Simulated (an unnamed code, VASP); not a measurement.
# MgSe: VASP beside the unnamed code

```
CELL_PARAMETERS angstrom
-0.02564 2.97813 3.00377
2.97813 -0.02564 3.00377
2.95249 2.95249 0.00000
ATOMIC_POSITIONS crystal
Mg 0.99850 0.99850 0.00150
Se 0.25150 0.25150 0.24850
```

Change from the starting cell: strained cell.

Alike in both runs: functional r2SCAN; k mesh 6 × 6 × 6; occupations gaussian, width 0.02 eV; no spin polarisation.

The unnamed code relaxed the structure, and its values are those at the end. VASP's run is a single point on that final structure, the one shown.

|  | VASP | unnamed code |
| --- | --- | --- |
| version | VASP 6.6.1 | unnamed code |
| potentials or method | VASP PAW PBE potentials, release 64 (Mg, Se), cutoff 660 eV | scalar-relativistic, plane waves, PAW |
| valence electrons in the cell | 8 | 26 |

VASP gave:

| Quantity | Value |
| --- | --- |
| gap on the k mesh at the Fermi level (eV) | 3.19 |
| least direct gap on the mesh (eV) | 3.19 |
| pressure (GPa) | -0.8 |

What did the unnamed code give for the same quantities?

gap on the k mesh at the Fermi level (eV): 3.21; least direct gap on the mesh (eV): 3.21; pressure (GPa): -0.6.

VASP's potentials were made for PBE, not for r2SCAN. VASP's potentials hold 8 valence electrons a cell and the unnamed code's 26, so a difference there can come from the potentials and not from the codes. The unnamed code's warnings: stress scf threshold loose.

How long it took:

- unnamed code: 3.5 s of wall time on 4 threads of an Intel Xeon 6975P-C (Granite Rapids), started by `dft run input.yaml --threads 4 --pin off --max-ram 10240MiB --backend cpu --events-out ev --progress --plain --runs-dir out`.

Each time is that of a single run on a shared host, so it is rough. The unnamed code's time covers its whole relaxation, of 2 steps. The unnamed code was a development build. These times show the scale of the cost.
